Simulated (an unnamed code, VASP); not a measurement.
One calculation of ZrO2, two programs

```
Zr O
1.0
     3.51418   -0.01082   -0.02051
    -0.01082    3.48485   -0.03312
    -0.02952   -0.04769    4.97714
Zr O
2 4
Direct
  0.00368 0.98720 0.99679
  0.50604 0.51787 0.49312
  0.00282 0.48797 0.19825
  0.99827 0.50384 0.71396
  0.50146 0.00811 0.29867
  0.48773 0.99501 0.79921
```

Change from the starting cell: all atoms moved at random (sigma 0.03 Å a component), cell strained at random (sigma 0.03).

Alike in both runs: task single point; functional PBE; k mesh 6 × 6 × 6; occupations gaussian, width 0.05 eV; no spin polarisation.

|  | VASP | unnamed code |
| --- | --- | --- |
| version | VASP 6.6.1 | unnamed code |
| potentials or method | VASP PAW PBE potentials, release 64 (Zr_sv, O) | scalar-relativistic, plane waves, PAW |
| plane-wave cutoff (eV) | 600 | 420 |
| valence electrons in the cell | 48 | 48 |

VASP gave:

| Item | Value |
| --- | --- |
| gap on the k mesh at the Fermi level (eV) | 4.14 |
| least direct gap on the mesh (eV) | 4.22 |
| pressure (GPa) | 35.2 |
| traceless stress, the component that is largest in VASP (GPa) | -6.08 |
| rms of the force components (eV/Å) | 0.726 |

**Question.** Which values does the unnamed code return?

**Answer.** gap on the k mesh at the Fermi level (eV): 4.14; least direct gap on the mesh (eV): 4.23; pressure (GPa): 34.8; traceless stress, the component that is largest in VASP (GPa): -6.03; rms of the force components (eV/Å): 0.715.

Atom by atom the forces differ by 0.015 eV/Å (rms over components). Both programs put the cell under a high pressure, so it lies far from rest at this level. The functional is the same, so the differences come from potentials, cutoffs and numerics.

How long it took:

- unnamed code: 7.6 s of wall time on 2 threads of an Intel Xeon Platinum 8259CL (Skylake/Cascade Lake), started by `dft run input.yaml --threads 2 --pin off --max-ram 5120MiB --backend cpu --events-out ev --progress --plain --runs-dir out`.

Each run was timed once on a host shared with other jobs, which can slow it. A time includes anything else that the run computed. The unnamed code was a development build. These times show the scale of the cost.
